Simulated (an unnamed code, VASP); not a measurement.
HfO2 in VASP and in the unnamed code

```
Hf O
1.0
     3.03402    0.00000    0.00000
    -1.51701    2.62754    0.00000
     0.00000    0.00000   29.68409
Hf O
1 2
Direct
  0.33333 0.66667 0.30319
  0.66667 0.33333 0.34238
  0.66667 0.33333 0.26401
```

Change from the starting cell: hydrostatic strain -2.0%.

Alike in both runs: task single point; functional r2SCAN; k mesh 12 × 12 × 1; no spin polarisation.

|  | VASP | unnamed code |
| --- | --- | --- |
| version | VASP 6.6.1 | unnamed code |
| potentials or method | VASP PAW PBE potentials, release 64 (Hf_pv, O) | plane waves, PAW |
| plane-wave cutoff (eV) | 520 | 500 |
| occupations | gaussian, width 0.01 eV | fixed |
| valence electrons in the cell | 22 | 38 |

VASP gave:

- gap on the k mesh at the Fermi level (eV): 2.59
- rms of the force components (eV/Å): 0.081

Q: Estimate the unnamed code's values.

A: gap on the k mesh at the Fermi level (eV): 2.63; rms of the force components (eV/Å): 0.001.

VASP's potentials were made for PBE, not for r2SCAN. Atom by atom the forces differ by 0.082 eV/Å (rms over components). VASP's potentials hold 22 valence electrons a cell and the unnamed code's 38, so a difference there can come from the potentials and not from the codes.

Spin-orbit coupling is off throughout.

Run times:

- unnamed code: 11 s of wall time on 2 threads of an AMD EPYC 7R13 (Zen 3), started by `dft run input.yaml --threads 2 --pin off --max-ram 20275MiB --backend cpu --events-out ev --progress --plain --runs-dir out`.

Each run was timed once on a host shared with other jobs, which can slow it. A time includes anything else that the run computed. The unnamed code was a development build. These times show the scale of the cost.
